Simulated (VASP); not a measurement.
# Li4NO (P4/mmm) in VASP: notebook

The runs below take Li4NO through single point, with LDA.

All numbers are computed with VASP 6.6.1; they aren't measurements. Logs are shortened: lines on timing, memory, paths and dates and some standing lists are left out, and cuts for length are marked.

## Step 1: The cell of the first run

It takes space group P4/mmm (No. 123, tetragonal). The conventional cell has a = 3.245 Å, b = 3.245 Å, c = 4.836 Å, α = 90.00°, β = 90.00°, γ = 90.00°. Within 2.6 Å of Li (site symmetry 2mm) lie 2 O at 1.98 Å and 2 N at 2.06 Å and 6 Li at 2.28 to 2.55 Å. N (site symmetry 4/mmm) has 8 Li at 2.06 Å within 2.7 Å. Within 2.6 Å of O (site symmetry 4/mmm) lie 8 Li at 1.98 Å.

## Step 2: Single point, LDA

The input, INCAR:

```
SYSTEM = Li4NO
  ALGO = Normal
  EDIFF = 1E-6
  ENCUT = 750
  GGA_COMPAT = .False.
  ISIF = 2
  ISMEAR = -1
  LASPH = .True.
  LCHARG = .False.
  LREAL = .False.
  LWAVE = .False.
  NBANDS = 20
  NELM = 120
  PREC = Accurate
  SIGMA = 0.1
```

The input, KPOINTS:

```
k-points
0
Gamma
  7 7 5
  0 0 0
```

The input, POSCAR:

```
Li4NO
1.0
    3.2452375136      0.0000000000      0.0000000000
    0.0000000000      3.2452375136      0.0000000000
    0.0000000000      0.0000000000      4.8357444582
Li N O
4 1 1
Direct
    0.0000000000      0.5000000000      0.2638480000
    0.5000000000      0.0000000000      0.7361520000
    0.0000000000      0.5000000000      0.7361520000
    0.5000000000      0.0000000000      0.2638480000
    0.0000000000      0.0000000000      0.0000000000
    0.5000000000      0.5000000000      0.5000000000
```

Potentials or basis: VASP PAW LDA potentials, release 64 (Li_sv, N, O).

Started as:

```console
> cat potpaw_LDA.64/Li_sv/POTCAR potpaw_LDA.64/N/POTCAR potpaw_LDA.64/O/POTCAR > POTCAR
> mpirun -np 1 vasp_std > vasp.out
```

OUTCAR:

```text
SYSTEM = Li4NO
   EDIFF = 1E-6
   ENCUT = 750
   ISIF = 2
   ISMEAR = -1
   LASPH = .True.
   LREAL = .False.
   NELM = 120
   PREC = Accurate

 ion  position               nearest neighbor table
   1  0.000  0.500  0.264-   6 1.98   6 1.98   5 2.06   5 2.06   3 2.28   4 2.29   4 2.29   4 2.29
                             4 2.29   3 2.55
   2  0.500  0.000  0.736-   6 1.98   6 1.98   5 2.06   5 2.06   4 2.28   3 2.29   3 2.29   3 2.29
                             3 2.29   4 2.55
   3  0.000  0.500  0.736-   6 1.98   6 1.98   5 2.06   5 2.06   1 2.28   2 2.29   2 2.29   2 2.29
                             2 2.29   1 2.55
   4  0.500  0.000  0.264-   6 1.98   6 1.98   5 2.06   5 2.06   2 2.28   1 2.29   1 2.29   1 2.29
                             1 2.29   2 2.55
   5  0.000  0.000  0.000-   1 2.06   2 2.06   3 2.06   4 2.06   1 2.06   3 2.06   2 2.06   4 2.06

   6  0.500  0.500  0.500-   1 1.98   2 1.98   3 1.98   4 1.98   2 1.98   4 1.98   1 1.98   3 1.98

  LATTYP: Found a simple tetragonal cell.
 ALAT       =     3.2452375136
 C/A-ratio  =     1.4901049424

  Lattice vectors:

 A1 = (   3.2452375136,   0.0000000000,   0.0000000000)
 A2 = (   0.0000000000,   3.2452375136,   0.0000000000)
 A3 = (   0.0000000000,   0.0000000000,   4.8357444582)

Analysis of symmetry for initial positions (statically):
=====================================================================
 Subroutine PRICEL returns:
 Original cell was already a primitive cell.

 Routine SETGRP: Setting up the symmetry group for a
 simple tetragonal supercell.

 Subroutine GETGRP returns: Found 16 space group operations
 (whereof 16 operations were pure point group operations)
 out of a pool of 16 trial point group operations.

The static configuration has the point symmetry D_4h.

Analysis of symmetry for dynamics (positions and initial velocities):
=====================================================================
 Subroutine PRICEL returns:
 Original cell was already a primitive cell.

 Routine SETGRP: Setting up the symmetry group for a
 simple tetragonal supercell.

 Subroutine GETGRP returns: Found 16 space group operations
 (whereof 16 operations were pure point group operations)
 out of a pool of 16 trial point group operations.

The dynamic configuration has the point symmetry D_4h.

 Subroutine INISYM returns: Found 16 space group operations
 (whereof 16 operations are pure point group operations),
 and found     1 'primitive' translations

----------------------------------------------------------------------------------------

                                     Primitive cell

  volume of cell :      50.9280

  direct lattice vectors                    reciprocal lattice vectors
     3.245237514  0.000000000  0.000000000     0.308143856  0.000000000  0.000000000
     0.000000000  3.245237514  0.000000000     0.000000000  0.308143856  0.000000000
     0.000000000  0.000000000  4.835744458     0.000000000  0.000000000  0.206793392

  length of vectors
     3.245237514  3.245237514  4.835744458     0.308143856  0.308143856  0.206793392

  position of ions in fractional coordinates (direct lattice)
     0.000000000  0.500000000  0.263848000
     0.500000000  0.000000000  0.736152000
     0.000000000  0.500000000  0.736152000
     0.500000000  0.000000000  0.263848000
     0.000000000  0.000000000  0.000000000
     0.500000000  0.500000000  0.500000000

  ion indices of the primitive-cell ions
   primitive index   ion index
                 1           1
                 2           2
                 3           3
                 4           4
                 5           5
                 6           6

----------------------------------------------------------------------------------------

 KPOINTS: k-points

Automatic generation of k-mesh.
 Grid dimensions read from file:
 generate k-points for:    7    7    5

 Generating k-lattice:

  Cartesian coordinates                     Fractional coordinates (reciprocal lattice)
     0.044020551  0.000000000  0.000000000     0.142857143  0.000000000  0.000000000
     0.000000000  0.044020551  0.000000000     0.000000000  0.142857143  0.000000000
     0.000000000  0.000000000  0.041358678     0.000000000  0.000000000  0.200000000

  Length of vectors
     0.044020551  0.044020551  0.041358678

  Shift w.r.t. Gamma in fractional coordinates (k-lattice)
     0.000000000  0.000000000  0.000000000

 Subroutine IBZKPT returns following result:
 ===========================================

 Found     30 irreducible k-points:

 Following reciprocal coordinates:
            Coordinates               Weight
  0.000000  0.000000  0.000000      1.000000
  0.142857  0.000000  0.000000      4.000000
  0.285714  0.000000  0.000000      4.000000
  0.428571  0.000000  0.000000      4.000000
  0.142857  0.142857  0.000000      4.000000
  0.285714  0.142857  0.000000      8.000000
[... 16 lines left out ...]
  0.285714  0.000000  0.400000      8.000000
  0.428571  0.000000  0.400000      8.000000
 [... further k-points ...]
   k-points           NKPTS =     30   k-points in BZ     NKDIM =     30   number of bands    NBANDS=     20
   number of dos      NEDOS =    301   number of ions     NIONS =      6
   total plane-waves  NPLWV =  43200
   dimension x,y,z NGX =    30 NGY =   30 NGZ =   48
   dimension x,y,z NGXF=    60 NGYF=   60 NGZF=   96
   ions per type =               4   1   1
   NGX,Y,Z   is equivalent  to a cutoff of  15.37, 15.37, 16.50 a.u.
   NGXF,Y,Z  is equivalent  to a cutoff of  30.74, 30.74, 33.00 a.u.
 SYSTEM =  Li4NO
   PREC   = accura    normal or accurate (medium, high low for compatibility)
   ISTART =      0    job   : 0-new  1-cont  2-samecut
   ICHARG =      2    charge: 1-file 2-atom 10-const
   ISPIN  =      1    spin polarized calculation?
   LNONCOLLINEAR =      F non collinear calculations
   LSORBIT =      F    spin-orbit coupling
   LASPH  =      T    aspherical Exc in radial PAW
   ENCUT  =  750.0 eV  55.12 Ry    7.42 a.u.   7.25  7.25 10.80*2*pi/ulx,y,z
   NELM   =    120;   NELMIN=  2; NELMDL= -5     # of ELM steps
   EDIFF  = 0.1E-05   stopping-criterion for ELM
   LREAL  =      F    real-space projection
   EDIFFG = 0.1E-04   stopping-criterion for IOM
   NSW    =      0    number of steps for IOM
   IBRION =     -1    ionic relax: 0-MD 1-quasi-New 2-CG
   NFREE  =      0    steps in history (QN), initial steepest desc. (CG)
   ISIF   =      2    stress and relaxation
   ISYM   =      2    0-nonsym 1-usesym 2-fastsym
   POTIM  = 0.5000    time-step for ionic-motion
   TEBEG  =    0.0;   TEEND  =   0.0 temperature during run
   PSTRESS=    0.0 pullay stress
   NELECT =      23.0000    total number of electrons
   NUPDOWN=      -1.0000    fix difference up-down
   EMIN   =  10.00;   EMAX   =-10.00  energy-range for DOS
   EFERMI =   0.00;   METHOD = LEGACY
   ISMEAR =    -1;   SIGMA  =   0.10  broadening in eV -4-tet -1-fermi 0-gaus
   EFERMI_NEDOS =   21; number of points for ismear=-14 and -15
   IALGO  =     38    algorithm
   IMIX   =      4    mixing-type and parameters
     AMIX     =   0.40;   BMIX     =  1.00
     AMIX_MAG =   1.60;   BMIX_MAG =  1.00
  volume/ion in A,a.u.               =       8.49        57.28
  Fermi-wavevector in a.u.,A,eV,Ry     =   1.256026  2.373545 21.464573  1.577602
  Thomas-Fermi vector in A             =   2.389754
   LORBIT       =      0    0 simple, 1 ext, 2 COOP (PROOUT), +10 PAW based schemes
   GGA     = CA    functional components
   LHFCALC =     F    Hartree Fock is set to
   AEXX    =    0.0000 exact exchange contribution
   IVDW    =     0    specifies the selected vdW correction
   LEPSILON=     F    determine dielectric tensor
   LRPA    =     F    only Hartree local field effects (RPA)
 non-spin polarized calculation
  energy-cutoff  :      750.00
  volume of cell :       50.93
 maximum number of plane-waves:      2388
 NGX is ok and might be reduce to    30

 number of electron      23.0000007 magnetization

 Free energy of the ion-electron system (eV)
  ---------------------------------------------------
  ext. energy  EPLUGINS =         0.00000000
  ---------------------------------------------------
  free energy    TOTEN  =       -29.25358331 eV

  energy without entropy =      -29.16147452  energy(sigma->0) =      -29.20752892

 E-fermi :   1.7372     XC(G=0): -10.1799

 val. band max:        1.7212782406   @ k =   0.1429   0.0000   0.2000
 cond. band min:       1.7583763962   @ k =   0.4286   0.1429   0.0000
 fundamental gap:      0.0370981556
 Fermi energy:         1.7372130368

 k-point     1 :       0.0000    0.0000    0.0000
  band No.  band energies     occupation
      1     -40.7498      2.00000
      2     -40.6360      2.00000
      3     -40.4743      2.00000
      4     -40.3960      2.00000
      5     -14.1364      2.00000
      6      -9.8068      2.00000
[... 12 lines left out ...]
     19      14.6285      0.00000
     20      15.4103      0.00000

 k-point     2 :       0.1429    0.0000    0.0000
  band No.  band energies     occupation
      1     -40.7351      2.00000
      2     -40.6234      2.00000
      3     -40.4869      2.00000
      4     -40.4071      2.00000
      5     -14.1205      2.00000
      6      -9.7536      2.00000
[... 12 lines left out ...]
     19      14.5065      0.00000
     20      15.2983      0.00000
[... 465 lines left out ...]
      3     -40.5033      2.00000
      4     -40.4583      2.00000
      5     -14.0802      2.00000
      6      -9.6253      2.00000
[... 12 lines left out ...]
     19      13.5522      0.00000
     20      13.8594      0.00000

 k-point    24 :       0.4286    0.0000    0.4000
  band No.  band energies     occupation
      1     -40.6140      2.00000
      2     -40.5625      2.00000
      3     -40.5548      2.00000
      4     -40.5069      2.00000
      5     -14.0504      2.00000
      6      -9.5090      2.00000
[... 12 lines left out ...]
     19      12.9093      0.00000
     20      13.2836      0.00000

 [... further k-points ...]

------------------------ aborting loop because EDIFF is reached ----------------------------------------

  FORCE on cell =-STRESS in cart. coord.  units (eV):
  Direction    XX          YY          ZZ          XY          YZ          ZX
  --------------------------------------------------------------------------------------
  -------------------------------------------------------------------------------------
  Total       -1.3454135     -1.3454135     -1.0364583      0.0000000     -0.0000000      0.0000000
  in kB      -42.3262753    -42.3262753    -32.6066426      0.0000000     -0.0000000      0.0000000
  external PRESSURE =     -39.0863978 kB  Pullay stress =       0.0000000 kB

 VOLUME and BASIS-vectors are now :
 -----------------------------------------------------------------------------
  energy-cutoff  :      750.00
  volume of cell :       50.93
      direct lattice vectors                 reciprocal lattice vectors
     3.245237514  0.000000000  0.000000000     0.308143856  0.000000000  0.000000000
     0.000000000  3.245237514  0.000000000     0.000000000  0.308143856  0.000000000
     0.000000000  0.000000000  4.835744458     0.000000000  0.000000000  0.206793392

 POSITION                                       TOTAL-FORCE (eV/Angst)
 -----------------------------------------------------------------------------------
      0.00000      1.62262      1.27590        -0.000000      0.000000     -0.016326
      1.62262      0.00000      3.55984        -0.000000     -0.000000      0.016326
      0.00000      1.62262      3.55984         0.000000      0.000000      0.016326
      1.62262      0.00000      1.27590        -0.000000      0.000000     -0.016326
      0.00000      0.00000      0.00000        -0.000000      0.000000     -0.000000
      1.62262      1.62262      2.41787        -0.000000      0.000000     -0.000000
 -----------------------------------------------------------------------------------
    total drift:                                0.000000      0.000000      0.000000

  FREE ENERGIE OF THE ION-ELECTRON SYSTEM (eV)
  ---------------------------------------------------
  free  energy   TOTEN  =       -29.2535833102 eV

  energy  without entropy=      -29.1614745204  energy(sigma->0) =      -29.20752892
```

Run time: 86 s. Hardware: 1 thread of Intel Xeon 8481C, shared host; peak memory 0.18 GiB.

Results:

- Free energy: -29.2536 eV
- Pressure: -3.9 GPa
- Largest force: 0.016 eV/Å
- Band gap on the k mesh: zero (an odd number of electrons rules out a gap without spin polarisation)

Forces in eV/Å, atoms in the order of the input:
```
Li   0.000  0.000 -0.016
Li   0.000  0.000  0.016
Li   0.000  0.000  0.016
Li   0.000  0.000 -0.016
N    0.000  0.000  0.000
O    0.000  0.000  0.000
```

Caveat: the cell stands under tension.

## Step 3: Single point, LDA

This run uses another cell than the first one, of 9.39 Å³/atom.

The input, INCAR:

```
ALGO = Normal ; EDIFF = 1E-6
ENCUT = 750 ; GGA_COMPAT = False
ISIF = 2 ; ISMEAR = -1
LASPH = True ; LCHARG = False
LREAL = False ; LWAVE = False
NBANDS = 20 ; NELM = 120
PREC = Accurate ; SIGMA = 0.1
```

The input, KPOINTS:

```
k-points
0
Gamma
  7 7 5
```

Edit POSCAR of step 2 so:

```diff
@@ -2,5 +2,5 @@
 1.0
-    3.2452375136      0.0000000000      0.0000000000
-    0.0000000000      3.2452375136      0.0000000000
-    0.0000000000      0.0000000000      4.8357444582
+    3.3564613415      0.0000000000      0.0000000000
+    0.0000000000      3.3564613415      0.0000000000
+    0.0000000000      0.0000000000      5.0014796338
 Li N O
```

Potentials or basis: VASP PAW LDA potentials, release 64 (Li_sv, N, O).

Started as:

```console
> cat potpaw_LDA.64/Li_sv/POTCAR potpaw_LDA.64/N/POTCAR potpaw_LDA.64/O/POTCAR > POTCAR
> mpirun -np 1 vasp_std > vasp.out
```

Wall time 47 s (1 thread of Intel Xeon (Emerald Rapids), shared host); peak memory 0.19 GiB.

The run converged. Its results:

- Free energy: -29.0284 eV
- Pressure: -9.6 GPa
- Largest force: 0.021 eV/Å
- Band gap on the k mesh: zero (an odd number of electrons rules out a gap without spin polarisation)

Forces in eV/Å, atoms in the order of the input:
```
Li   0.000  0.000 -0.021
Li   0.000  0.000  0.021
Li   0.000  0.000  0.021
Li   0.000  0.000 -0.021
N    0.000  0.000  0.000
O    0.000  0.000  0.000
```

Levels at points of the mesh, in eV from the Fermi level:
| k point | band 7 | band 8 | band 9 | band 10 | band 11 | band 12 | band 13 | band 14 | band 15 | band 16 |
| --- | --- | --- | --- | --- | --- | --- | --- | --- | --- | --- |
| (0.00, 0.00, 0.00) | -2.03 | -1.71 | -1.71 | 0.05 | 0.32 | 0.32 | 3.81 | 4.97 | 9.99 | 9.99 |

Caveat: the cell stands under tension.

The gap in the log of VASP goes by the Fermi energy; the results here count the filled bands.